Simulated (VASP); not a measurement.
The system is Mg3Sb2.

```xyz
5
Lattice="4.4885 0.0000 0.0000 -2.2442 3.8871 0.0000 0.0000 0.0000 7.0961" Properties=species:S:1:pos:R:3 pbc="T T T"
Sb    2.2442    1.2957    5.4285
Sb    0.0000    2.5914    1.6676
Mg    0.0000    0.0000    0.0000
Mg    2.2442    1.2957    2.6256
Mg    0.0000    2.5914    4.4706
```

This cell differs from its parent crystal: volume scaled by 0.94.

Base run:

| Quantity | Value |
| --- | --- |
| Program | VASP 6.6.1 |
| Functional | PBE |
| Potentials or basis | VASP PAW PBE potentials, release 64 (Sb, Mg) |
| Cutoff | 600 eV |
| k mesh | 7 × 7 × 4 |
| Occupations | fermi-dirac, width 0.05 eV |
| Spin | no spin polarisation |

Its results: band gap on the k mesh 0.39 eV, indirect (least direct gap 1.46 eV); pressure 4.3 GPa; largest force 0.730 eV/Å.

The run is repeated on the same cell with these changes: functional from PBE to PBEsol. What comes out?

Band gap on the k mesh 0.37 eV, indirect (least direct gap 1.44 eV); pressure 2.8 GPa; largest force 0.706 eV/Å.

PBEsol binds more tightly than PBE, so the same cell stands under less pressure.

Caveats: spin-orbit coupling is left out, which moves the levels of the heavy elements; the PAW data sets were made with another functional, which shifts forces and pressure a little (some runs).

A k mesh can miss the band edges.

Wall-clock times with 5 atoms in the input: PBE single point, 34 s on one MPI rank of Intel Xeon 6975P-C (Granite Rapids); PBEsol single point, 57 s on one MPI rank of Intel Xeon Platinum 8175M (Skylake/Cascade Lake). Launch command: `mpirun -np 1 vasp_std > vasp.out`. This isn't a like-for-like benchmark. The hosts were shared with other jobs, which can slow a run.
